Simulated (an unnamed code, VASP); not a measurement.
**Au in VASP and in the unnamed code**

Contents of POSCAR:

```
Au
1.0
    0.0000000000      1.9841350000      2.1068650000
    1.9841350000      0.0000000000      2.1068650000
    1.9841350000      1.9841350000      0.0000000000
Au
1
Direct
    0.0000000000      0.0000000000      0.0000000000
```

File INCAR.step1:

```
ALGO = Normal
EDIFF = 1E-4
ENCUT = 520
GGA = PE
ISMEAR = 1
LASPH = True
LCHARG = False
LREAL = False
LWAVE = True
NBANDS = 12
NELM = 60
PREC = Accurate
SIGMA = 0.4
```

Contents of INCAR.step2:

```
ALGO = Normal
EDIFF = 1E-6
ENCUT = 520
ISIF = 2
ISMEAR = 1
ISTART = 1
LASPH = True
LCHARG = False
LMIXTAU = True
LREAL = False
LWAVE = False
METAGGA = R2SCAN
NBANDS = 12
NELM = 60
PREC = Accurate
SIGMA = 0.4
```

Contents of KPOINTS:

```
k-points
0
Gamma
  20 20 20
```

Input for the unnamed code:

```yaml
crystal:
  lattice:
    - [0.0, 1.984135, 2.106865]
    - [1.984135, 0.0, 2.106865]
    - [1.984135, 1.984135, 0.0]
  atoms:
    - { symbol: Au, position: [0.0, 0.0, 0.0] }
basis:
  ecutwfc: 500
kpoints:
  mp_grid: { grid: [20, 20, 20] }
hamiltonian:
  xc: r2scan
scf:
  occupations: { method: cold, width: 0.4 }
output:
  forces: true
  stress: true
  eigenvalues: true
```

Change from the starting cell: strain -0.030 along x and y, +0.030 along z, atoms carried along.

Alike in both runs: task single point; functional r2SCAN; k mesh 20 × 20 × 20; no spin polarisation.

```csv
,VASP,unnamed code
version,VASP 6.6.1,unnamed code
potentials or method,"VASP PAW PBE potentials, release 64 (Au)","scalar-relativistic, plane waves, PAW"
plane-wave cutoff (eV),520,500
occupations,"methfessel-paxton of order 1, width 0.4 eV","cold, width 0.4 eV"
valence electrons in the cell,11,19
```

|  | VASP | unnamed code | unnamed code less VASP |
| --- | --- | --- | --- |
| gap on the k mesh at the Fermi level (eV) | none | none | - |
| pressure (GPa) | 10.7 | 10.3 | -0.43 |
| traceless stress, the component that is largest in VASP (GPa) | -1.76 | -1.56 | +0.192 |

VASP's potentials were made for PBE, not for r2SCAN. A gap of «none» marks a metal or a gap that the smearing closes. VASP's potentials hold 11 valence electrons a cell and the unnamed code's 19, so a difference there can come from the potentials and not from the codes.

Spin-orbit coupling is off throughout.

Run times:

|  | VASP | unnamed code |
| --- | --- | --- |
| wall time | not given | 35 s |
| run on | 1 core | 1 thread |
| processor | Intel Xeon Platinum 8488C (Sapphire Rapids) | AMD EPYC (Zen 3) |
| launch command | `mpirun -np 1 vasp_std > vasp.out` | `dft run input.yaml --threads 1 --pin off --max-ram 2560MiB --backend cpu --events-out ev --progress --plain --runs-dir out` |

Each time is that of a single run on a host shared with other jobs, which can slow it. A time includes anything else that the run computed. The unnamed code was a development build. These times show the scale of the cost.
